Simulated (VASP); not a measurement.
# Si4N5 (a cell with a defect) in VASP: further runs

The runs below take Si4N5 (a cell with a defect) through single point, with PBE.

Program: VASP 6.6.1. These are calculated values, not measurements. Logs are shortened: lines on timing, memory, paths and dates and some standing lists are left out, and cuts for length are marked.

### Step 1. The cell of the first run

The cell holds a defect, 27 atoms: a = 7.664 Å, b = 7.664 Å, c = 5.853 Å, α = 90.00°, β = 90.00°, γ = 120.00°.

### Step 2. Single point, PBE

Input file INCAR:

```
PREC     = Accurate       # precision mode
ENCUT    = 520            # plane-wave cutoff, eV
EDIFF    = 1E-6           # SCF threshold, eV
ISMEAR   = -1             # smearing method
SIGMA    = 0.01           # smearing width, eV
LREAL    = F              # projectors in reciprocal space
LASPH    = T              # aspherical terms in the spheres
NELM     = 120            # most SCF steps
ALGO     = Normal         # electronic algorithm
ISIF     = 2              # what is computed and relaxed
LWAVE    = F              # write WAVECAR
LCHARG   = F              # write CHGCAR
GGA      = PE             # functional
NBANDS   = 80             # bands
NELECT   = 120.0        
GGA_COMPAT= F
```

Input file KPOINTS:

```
Automatic mesh
0
Gamma
  1 1 1
  0.25 0.25 0.25
```

Input file POSCAR:

```
Si4N5
1.0
    7.6639217100      0.0000000000      0.0000000000
   -3.8319608600      6.6371509000      0.0000000000
    0.0000000000      0.0000000000      5.8525451500
Si N
12 15
Direct
    0.2418274680      0.8629993632      0.3976972309
    0.4315120691      0.2595208435      0.1023048921
    0.8240016180      0.5911122196      0.1256607136
    0.1103184962      0.4823497383      0.3655276372
    0.5895298791      0.7669926564      0.3678852439
    0.7775998121      0.1659972806      0.1174765820
    0.2195636137      0.8050177072      0.8826522252
    0.4232493019      0.2204640247      0.6543127651
    0.8195937319      0.5891717785      0.6264397636
    0.1743327365      0.4068774450      0.8662825950
    0.5957016867      0.7625500876      0.8681792058
    0.7773830360      0.1635929356      0.6168851171
    0.3360145153      0.7010609025      0.3584775420
    0.6768013989      0.3310182386      0.1187327876
    0.9805382782      0.6482539067      0.3802849774
    0.2693850585      1.0453491422      0.2215446386
    0.6474918372      0.6712184290      0.1252885678
    0.0358773066      0.3424442256      0.1186613656
    0.7113157217      0.0265882157      0.3661089227
    0.3354317917      0.6671936599      0.8718722999
    0.6714155860      0.3266415112      0.6141410118
    0.9637588244      0.6713020492      0.8786080019
    0.3042814438      0.9703249326      0.6638950919
    0.6564303810      0.6834242687      0.6133169259
    0.3355386555      0.3088985064      0.8621488379
    0.0359966097      0.3411768143      0.6132996684
    0.7137777490      0.0243146498      0.8686952206
```

Potentials or basis: VASP PAW PBE potentials, release 64 (Si, N).

Command:

```console
cat potpaw_PBE.64/Si/POTCAR potpaw_PBE.64/N/POTCAR > POTCAR
mpirun -np 1 vasp_std > vasp.out
```

OUTCAR:

```text
PREC = Accurate
   ENCUT = 520
   EDIFF = 1E-6
   ISMEAR = -1
   LREAL = F
   LASPH = T
   NELM = 120
   ISIF = 2
   GGA = PE
   NELECT = 120.0

 ion  position               nearest neighbor table
   1  0.242  0.863  0.398-  16 1.66  23 1.71  13 1.73  15 1.85   4 2.57   8 2.81   7 2.86   7 3.04
                             5 3.10   9 3.14
   2  0.432  0.260  0.102-  16 1.64  14 1.68  25 1.71   8 2.64   3 2.81  10 3.05   6 3.08
   3  0.824  0.591  0.126-  22 1.72  14 1.73  17 1.74  15 1.82   2 2.81   9 2.92   9 2.93   7 2.99
                             4 3.05  11 3.06   5 3.08   6 3.10
   4  0.110  0.482  0.366-  13 1.70  18 1.72  26 1.73  15 1.97   1 2.57   6 2.88  12 2.90   3 3.05
                            10 3.07  10 3.07   9 3.13
   5  0.590  0.767  0.368-  19 1.72  13 1.75  24 1.75  17 1.75  11 2.93  11 2.93  12 3.01   6 3.03
                             3 3.08   1 3.10   9 3.11
   6  0.778  0.166  0.117-  19 1.72  27 1.73  18 1.75  14 1.78   4 2.88  12 2.92  12 2.93   5 3.03
                            10 3.03  11 3.05   2 3.08   3 3.10
   7  0.220  0.805  0.883-  23 1.69  20 1.69  22 1.70   1 2.86  10 2.90   3 2.99   1 3.04   9 3.05
                            11 3.06   8 3.06
   8  0.423  0.220  0.654-  23 1.66  21 1.67  25 1.69   2 2.64   1 2.81   9 2.94  12 2.96   7 3.06

   9  0.820  0.589  0.626-  24 1.73  21 1.75  22 1.76  15 1.80   3 2.92   3 2.93   8 2.94  11 3.00
                             7 3.05   5 3.11  12 3.11   4 3.13   1 3.14
  10  0.174  0.407  0.866-  25 1.74  18 1.74  26 1.74  20 1.74   7 2.90  11 3.01  12 3.03   6 3.03
                             2 3.05   4 3.07   4 3.07
  11  0.596  0.763  0.868-  27 1.74  20 1.75  24 1.76  17 1.79   5 2.93   5 2.93   9 3.00  10 3.01
                            12 3.04   6 3.05   3 3.06   7 3.06
  12  0.777  0.164  0.617-  19 1.73  27 1.74  26 1.76  21 1.80   4 2.90   6 2.92   6 2.93   8 2.96
                             5 3.01  10 3.03  11 3.04   9 3.11
  13  0.336  0.701  0.358-   4 1.70   1 1.73   5 1.75
  14  0.677  0.331  0.119-   2 1.68   3 1.73   6 1.78
  15  0.981  0.648  0.380-   9 1.80   3 1.82   1 1.85   4 1.97
  16  0.269  0.045  0.222-   2 1.64   1 1.66
  17  0.647  0.671  0.125-   3 1.74   5 1.75  11 1.79
  18  0.036  0.342  0.119-   4 1.72  10 1.74   6 1.75
  19  0.711  0.027  0.366-   5 1.72   6 1.72  12 1.73
  20  0.335  0.667  0.872-   7 1.69  10 1.74  11 1.75
  21  0.671  0.327  0.614-   8 1.67   9 1.75  12 1.80
  22  0.964  0.671  0.879-   7 1.70   3 1.72   9 1.76
  23  0.304  0.970  0.664-   8 1.66   7 1.69   1 1.71
  24  0.656  0.683  0.613-   9 1.73   5 1.75  11 1.76
  25  0.336  0.309  0.862-   8 1.69   2 1.71  10 1.74
  26  0.036  0.341  0.613-   4 1.73  10 1.74  12 1.76
  27  0.714  0.024  0.869-   6 1.73  11 1.74  12 1.74

  LATTYP: Found a hexagonal cell.
 ALAT       =     7.6639217100
 C/A-ratio  =     0.7636488695

  Lattice vectors:

 A1 = (   7.6639217100,   0.0000000000,   0.0000000000)
 A2 = (  -3.8319608600,   6.6371509000,   0.0000000000)
 A3 = (   0.0000000000,   0.0000000000,   5.8525451500)

Analysis of symmetry for initial positions (statically):
=====================================================================
 Subroutine PRICEL returns:
 Original cell was already a primitive cell.

 Routine SETGRP: Setting up the symmetry group for a
 hexagonal supercell.

 Subroutine GETGRP returns: Found  1 space group operations
 (whereof  1 operations were pure point group operations)
 out of a pool of 24 trial point group operations.

The static configuration has the point symmetry C_1 .

Analysis of symmetry for dynamics (positions and initial velocities):
=====================================================================
 Subroutine PRICEL returns:
 Original cell was already a primitive cell.

 Routine SETGRP: Setting up the symmetry group for a
 hexagonal supercell.

 Subroutine GETGRP returns: Found  1 space group operations
 (whereof  1 operations were pure point group operations)
 out of a pool of 24 trial point group operations.

The dynamic configuration has the point symmetry C_1 .

 Subroutine INISYM returns: Found  1 space group operations
 (whereof  1 operations are pure point group operations),
 and found     1 'primitive' translations

----------------------------------------------------------------------------------------

                                     Primitive cell

  volume of cell :     297.6991

  direct lattice vectors                    reciprocal lattice vectors
     7.663921710  0.000000000  0.000000000     0.130481500  0.075333529  0.000000000
    -3.831960860  6.637150900  0.000000000     0.000000000  0.150667058  0.000000000
     0.000000000  0.000000000  5.852545150     0.000000000  0.000000000  0.170865833

  length of vectors
     7.663921710  7.663921718  5.852545150     0.150667058  0.150667058  0.170865833

  position of ions in fractional coordinates (direct lattice)
     0.241827468  0.862999363  0.397697231
     0.431512069  0.259520843  0.102304892
     0.824001618  0.591112220  0.125660714
     0.110318496  0.482349738  0.365527637
     0.589529879  0.766992656  0.367885244
     0.777599812  0.165997281  0.117476582
[... 19 lines left out ...]
     0.035996610  0.341176814  0.613299668
     0.713777749  0.024314650  0.868695221

  ion indices of the primitive-cell ions
   primitive index   ion index
                 1           1
                 2           2
                 3           3
                 4           4
                 5           5
                 6           6
[... 19 lines left out ...]
                26          26
                27          27

----------------------------------------------------------------------------------------

 KPOINTS: Automatic mesh

Automatic generation of k-mesh.
 Grid dimensions read from file:
 generate k-points for:    1    1    1

 Generating k-lattice:

  Cartesian coordinates                     Fractional coordinates (reciprocal lattice)
     0.130481500  0.075333529  0.000000000     1.000000000 -0.000000000  0.000000000
     0.000000000  0.150667058  0.000000000     0.000000000  1.000000000  0.000000000
     0.000000000  0.000000000  0.170865833     0.000000000  0.000000000  1.000000000

  Length of vectors
     0.150667058  0.150667058  0.170865833

  Shift w.r.t. Gamma in fractional coordinates (k-lattice)
     0.250000000  0.250000000  0.250000000

 Subroutine IBZKPT returns following result:
 ===========================================

 Found      6 irreducible k-points:

 Following reciprocal coordinates:
            Coordinates               Weight
  0.250000  0.250000  0.250000      2.000000
 -0.250000  0.500000  0.250000      2.000000
  0.500000  0.250000  0.250000      2.000000
 -0.250000 -0.250000  0.250000      2.000000
  0.250000  0.500000  0.250000      2.000000
  0.500000 -0.250000  0.250000      2.000000
   k-points           NKPTS =      6   k-points in BZ     NKDIM =      6   number of bands    NBANDS=     80
   number of dos      NEDOS =    301   number of ions     NIONS =     27
   total plane-waves  NPLWV = 172800
   dimension x,y,z NGX =    60 NGY =   60 NGZ =   48
   dimension x,y,z NGXF=   120 NGYF=  120 NGZF=   96
   ions per type =              12  15
   NGX,Y,Z   is equivalent  to a cutoff of  13.02, 13.02, 13.63 a.u.
   NGXF,Y,Z  is equivalent  to a cutoff of  26.03, 26.03, 27.27 a.u.
 SYSTEM =  unknown system
   PREC   = accura    normal or accurate (medium, high low for compatibility)
   ISTART =      0    job   : 0-new  1-cont  2-samecut
   ICHARG =      2    charge: 1-file 2-atom 10-const
   ISPIN  =      1    spin polarized calculation?
   LNONCOLLINEAR =      F non collinear calculations
   LSORBIT =      F    spin-orbit coupling
   LASPH  =      T    aspherical Exc in radial PAW
   ENCUT  =  520.0 eV  38.22 Ry    6.18 a.u.  14.25 14.25 10.88*2*pi/ulx,y,z
   NELM   =    120;   NELMIN=  2; NELMDL= -5     # of ELM steps
   EDIFF  = 0.1E-05   stopping-criterion for ELM
   LREAL  =      F    real-space projection
   EDIFFG = 0.1E-04   stopping-criterion for IOM
   NSW    =      0    number of steps for IOM
   IBRION =     -1    ionic relax: 0-MD 1-quasi-New 2-CG
   NFREE  =      0    steps in history (QN), initial steepest desc. (CG)
   ISIF   =      2    stress and relaxation
   ISYM   =      2    0-nonsym 1-usesym 2-fastsym
   POTIM  = 0.5000    time-step for ionic-motion
   TEBEG  =    0.0;   TEEND  =   0.0 temperature during run
   PSTRESS=    0.0 pullay stress
   NELECT =     120.0000    total number of electrons
   NUPDOWN=      -1.0000    fix difference up-down
   EMIN   =  10.00;   EMAX   =-10.00  energy-range for DOS
   EFERMI =   0.00;   METHOD = LEGACY
   ISMEAR =    -1;   SIGMA  =   0.01  broadening in eV -4-tet -1-fermi 0-gaus
   EFERMI_NEDOS =   21; number of points for ismear=-14 and -15
   IALGO  =     38    algorithm
   IMIX   =      4    mixing-type and parameters
     AMIX     =   0.40;   BMIX     =  1.00
     AMIX_MAG =   1.60;   BMIX_MAG =  1.00
  volume/ion in A,a.u.               =      11.03        74.41
  Fermi-wavevector in a.u.,A,eV,Ry     =   1.209324  2.285291 19.898044  1.462465
  Thomas-Fermi vector in A             =   2.344905
   LORBIT       =      0    0 simple, 1 ext, 2 COOP (PROOUT), +10 PAW based schemes
   GGA     = PE    functional components
   LHFCALC =     F    Hartree Fock is set to
   AEXX    =    0.0000 exact exchange contribution
   IVDW    =     0    specifies the selected vdW correction
   LEPSILON=     F    determine dielectric tensor
   LRPA    =     F    only Hartree local field effects (RPA)
 non-spin polarized calculation
  energy-cutoff  :      520.00
  volume of cell :      297.70
 maximum number of plane-waves:      8005
 NGX is ok and might be reduce to    60

 number of electron     120.0000000 magnetization

 Free energy of the ion-electron system (eV)
  ---------------------------------------------------
  ext. energy  EPLUGINS =         0.00000000
  ---------------------------------------------------
  free energy    TOTEN  =      -234.83131629 eV

  energy without entropy =     -234.83131629  energy(sigma->0) =     -234.83131629

 E-fermi :   5.8589     XC(G=0): -10.3856

 val. band max:        5.5600393082   @ k =   0.5000   0.2500   0.2500
 cond. band min:       7.2631354850   @ k =   0.2500   0.5000   0.2500
 fundamental gap:      1.7030961769
 Fermi energy:         5.8588557485

 k-point     1 :       0.2500    0.2500    0.2500
  band No.  band energies     occupation
      1     -11.4403      2.00000
      2     -11.0972      2.00000
      3     -10.5522      2.00000
      4     -10.1780      2.00000
      5      -9.8961      2.00000
      6      -9.7140      2.00000
[... 64 lines left out ...]
     71      12.1839      0.00000
     72      12.2893      0.00000
[... 373 lines left out ...]
     71      12.1739      0.00000
     72      12.2736      0.00000
 [bands above 72 left out]

------------------------ aborting loop because EDIFF is reached ----------------------------------------

  FORCE on cell =-STRESS in cart. coord.  units (eV):
  Direction    XX          YY          ZZ          XY          YZ          ZX
  --------------------------------------------------------------------------------------
  -------------------------------------------------------------------------------------
  Total      -32.4916120    -20.8871368    -22.7756730      4.8057659     -5.0078472     -2.3412038
  in kB     -174.8655737   -112.4118173   -122.5756703     25.8639984    -26.9515737    -12.6000504
  external PRESSURE =    -136.6176871 kB  Pullay stress =       0.0000000 kB

 VOLUME and BASIS-vectors are now :
 -----------------------------------------------------------------------------
  energy-cutoff  :      520.00
  volume of cell :      297.70
      direct lattice vectors                 reciprocal lattice vectors
     7.663921710  0.000000000  0.000000000     0.130481500  0.075333529  0.000000000
    -3.831960860  6.637150900  0.000000000     0.000000000  0.150667058  0.000000000
     0.000000000  0.000000000  5.852545150     0.000000000  0.000000000  0.170865833

 POSITION                                       TOTAL-FORCE (eV/Angst)
 -----------------------------------------------------------------------------------
     -1.45363      5.72786      2.32754         0.069818     -0.262194     -0.026576
      2.31260      1.72248      0.59874         0.063448     -0.063891     -0.034006
      4.04996      3.92330      0.73543         0.084819     -0.020563      0.010607
     -1.00287      3.20143      2.13927         0.028726     -0.063401      0.103438
      1.57902      5.09065      2.15306         0.002192     -0.124616      0.121184
      5.32337      1.10175      0.68754         0.021123      0.102080     -0.013248
[... 19 lines left out ...]
     -1.03150      2.26444      3.58936        -0.073845     -0.112686      0.078019
      5.37716      0.16138      5.08408        -0.117359      0.095407      0.081925
 -----------------------------------------------------------------------------------
    total drift:                                0.000618     -0.000151      0.000141

  FREE ENERGIE OF THE ION-ELECTRON SYSTEM (eV)
  ---------------------------------------------------
  free  energy   TOTEN  =      -234.8313162865 eV

  energy  without entropy=     -234.8313162865  energy(sigma->0) =     -234.83131629
```

Run time: 3 min. Hardware: 1 thread of Intel Xeon 8481C, shared host; peak memory 0.47 GiB.

What came out:

```yaml
Free_energy: -234.8313 eV
Largest_force: 1.252 eV/Å
```

Forces on the atoms (eV/Å):
```
Si   0.070 -0.262 -0.027
Si   0.063 -0.064 -0.034
Si   0.085 -0.021  0.011
Si   0.029 -0.063  0.103
Si   0.002 -0.125  0.121
Si   0.021  0.102 -0.013
Si  -0.233  0.332  0.085
Si  -0.049  0.182  0.228
Si   0.030  0.119  0.118
Si  -0.087  0.129  0.022
Si  -0.019 -0.084 -0.004
Si   0.150  0.069 -0.042
N    0.134 -0.156  0.179
N    0.032  0.022 -0.033
N    0.136 -0.001 -0.146
N    0.215 -0.811 -0.929
N   -0.019  0.126  0.072
N   -0.090 -0.127  0.022
N   -0.085  0.062  0.065
N   -0.112  0.167  0.074
N    0.045  0.021 -0.005
N    0.093  0.049  0.007
N   -0.219 -0.002 -0.212
N    0.029  0.080  0.099
N   -0.031  0.273  0.077
N   -0.074 -0.113  0.078
N   -0.117  0.095  0.082
```

Caveat: the cell carries a net charge on a neutralising background, which shifts energy and pressure; the cell is charged against a uniform background, so pressure and absolute levels hang on convention.

[end of part 1 of 2]
